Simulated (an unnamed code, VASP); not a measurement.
## KF in VASP and in the unnamed code

INCAR

```
ALGO     = Normal         # electronic algorithm
EDIFF    = 1E-6           # SCF threshold, eV
EDIFFG   = -0.005         # ionic threshold
ENCUT    = 600            # plane-wave cutoff, eV
GGA      = PE             # functional
IBRION   = 2              # ionic algorithm
ISIF     = 3              # what is computed and relaxed
ISMEAR   = -1             # smearing method
LASPH    = True           # aspherical terms in the spheres
LCHARG   = False          # write CHGCAR
LREAL    = False          # projectors in reciprocal space
LWAVE    = False          # write WAVECAR
NELM     = 60             # most SCF steps
NSW      = 100            # ionic steps
PREC     = Accurate       # precision mode
SIGMA    = 0.03           # smearing width, eV
```

Contents of KPOINTS:

```
k-points
0
Gamma
  11 11 6
```

The input POSCAR:

```
KF
1.0
    3.6645736486      0.0000000000      0.0000000000
   -1.8322868243      3.1736138737      0.0000000000
    0.0000000000      0.0000000000      5.9732550472
K F
2 2
Direct
    0.3333333333      0.6666666667      0.0000000000
    0.6666666667      0.3333333333      0.5000000000
    0.3333333333      0.6666666667      0.3760000000
    0.6666666667      0.3333333333      0.8760000000
```

Input for the unnamed code:

```yaml
crystal:
  lattice:
    - [3.6645736486, 0.0, 0.0]
    - [-1.8322868243, 3.1736138737, 0.0]
    - [0.0, 0.0, 5.9732550472]
  atoms:
    - { symbol: K, position: [0.3333333333, 0.6666666667, 0.0] }
    - { symbol: K, position: [0.6666666667, 0.3333333333, 0.5] }
    - { symbol: F, position: [0.3333333333, 0.6666666667, 0.376] }
    - { symbol: F, position: [0.6666666667, 0.3333333333, 0.876] }
kpoints:
  mp_grid: { grid: [11, 11, 6] }
scf:
  occupations: { method: fermi_dirac, width: 0.03 }
hamiltonian:
  xc: pbe
  pseudopotentials: { kind: paw }
output:
  forces: true
  stress: true
relax:
  f_tol: 0.005
  max_steps: 80
  cell: {}
```

Alike in both runs: task relaxation of cell and atoms; functional PBE; k mesh 11 × 11 × 6; occupations fermi-dirac, width 0.03 eV; no spin polarisation.

|  | VASP | unnamed code |
| --- | --- | --- |
| version | VASP 6.6.1 | unnamed code |
| potentials or method | VASP PAW PBE potentials, release 64 (K_sv, F) | PAW with the unnamed code's default frozen-core files, scalar-relativistic |
| plane-wave cutoff (eV) | 600 | 420 |
| valence electrons in the cell | 32 | 32 |

|  | VASP | unnamed code | unnamed code less VASP |
| --- | --- | --- | --- |
| relaxed volume (Å³/atom) | 23.08 | 24.07 | +0.987 |
| relaxed cell length with the largest relative difference (Å) | 4.433 | 4.547 | +0.1144 |

Noted on VASP's run: the volume moved by over 15 %.

How long it took:

- unnamed code: 117 s of wall time on 1 thread of an Intel Xeon Platinum 8559C (Emerald Rapids), started by `dft run input.yaml --threads 1 --pin off --max-ram 3072MiB --backend cpu --events-out ev --progress --plain --runs-dir out`.

Each run was timed once on a shared host, so it is rough. The unnamed code's time covers its whole relaxation, of 22 steps. The unnamed code was a development build.
